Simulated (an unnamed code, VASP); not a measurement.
**LaO2F2: VASP beside the unnamed code**

```
La O F
1.0
    -2.20964    2.20964    3.44481
     2.20964   -2.20964    3.44481
     2.20964    2.20964   -3.44481
La O F
1 2 2
Direct
  0.00000 0.00000 0.00000
  0.25000 0.75000 0.50000
  0.75000 0.25000 0.50000
  0.67302 0.67302 0.00000
  0.32698 0.32698 0.00000
```

Change from the starting cell: species swapped into the YSi2Ni2 type (I4/mmm, No. 139).

Alike in both runs: functional PBE; k mesh 6 × 6 × 6; occupations gaussian, width 0.1 eV; no spin polarisation.

The unnamed code relaxed the structure, and its values are those at the end. VASP's run is a single point on that final structure, the one shown.

|  | VASP | unnamed code |
| --- | --- | --- |
| version | VASP 6.6.1 | unnamed code |
| potentials or method | VASP PAW PBE potentials, release 64 (La, O, F) | scalar-relativistic, plane waves, PAW |
| plane-wave cutoff (eV) | 520 | 420 |
| valence electrons in the cell | 37 | 37 |

The unnamed code gave:

- gap on the k mesh at the Fermi level (eV): none
- pressure (GPa): 0.1

Task: Which values does VASP return?

Result: gap on the k mesh at the Fermi level (eV): none; pressure (GPa): -0.3.

A gap of «none» marks a metal or a gap that the smearing closes. With one functional, cell and mesh, what is left measures potentials, basis and numerics.

Neither program's run includes spin-orbit coupling.

How long it took:

- unnamed code: 75 s of wall time on 1 thread of an AMD EPYC 7R43 (Zen 3), started by `dft run input.yaml --threads 1 --pin off --max-ram 2560MiB --backend cpu --events-out ev --progress --plain --runs-dir out`.

Each time is that of a single run on a shared host, so it is rough. The unnamed code's time covers its whole relaxation, of 20 steps. The unnamed code was a development build. These times show the scale of the cost.
